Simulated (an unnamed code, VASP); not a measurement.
Two plane-wave programs on Ge

File INCAR:

```
PREC = Accurate ; ENCUT = 500
EDIFF = 1E-6 ; ISMEAR = 0
SIGMA = 0.1 ; LREAL = F
LASPH = T ; NELM = 120
ALGO = Normal ; ISIF = 2
LWAVE = F ; LCHARG = F
GGA = PE ; IVDW = 12
NBANDS = 21 ; GGA_COMPAT = F
```

File KPOINTS:

```
Automatic mesh
0
Gamma
  6 6 6
```

The input POSCAR:

```
Ge
1.0
    0.0000000000      2.8374271074      2.8374271074
    2.8374271074      0.0000000000      2.8374271074
    2.8374271074      2.8374271074      0.0000000000
Ge
2
Direct
    0.5000000000      0.5000000000      0.5000000000
    0.7500000000      0.7500000000      0.7500000000
```

Input for the unnamed code:

```yaml
crystal:
  lattice:
    - [0.0, 2.8374271074, 2.8374271074]
    - [2.8374271074, 0.0, 2.8374271074]
    - [2.8374271074, 2.8374271074, 0.0]
  atoms:
    - { symbol: Ge, position: [0.5, 0.5, 0.5] }
    - { symbol: Ge, position: [0.75, 0.75, 0.75] }
basis:
  ecutwfc: 420
kpoints:
  mp_grid: { grid: [6, 6, 6] }
hamiltonian:
  xc: pbe
  dispersion: d3bj
scf:
  occupations: { method: gaussian, width: 0.1 }
output:
  forces: true
  stress: true
  eigenvalues: true
```

Alike in both runs: task single point; functional PBE; dispersion D3(BJ); k mesh 6 × 6 × 6; occupations gaussian, width 0.1 eV; no spin polarisation.

|  | VASP | unnamed code |
| --- | --- | --- |
| version | VASP 6.6.1 | unnamed code |
| potentials or method | VASP PAW PBE potentials, release 64 (Ge_d) | scalar-relativistic, plane waves, PAW |
| plane-wave cutoff (eV) | 500 | 420 |
| valence electrons in the cell | 28 | 28 |

|  | VASP | unnamed code | unnamed code less VASP |
| --- | --- | --- | --- |
| gap on the k mesh at the Fermi level (eV) | none | none | - |
| pressure (GPa) | 0.8 | 1.0 | +0.14 |

A gap of «none» marks a metal or a gap that the smearing closes.
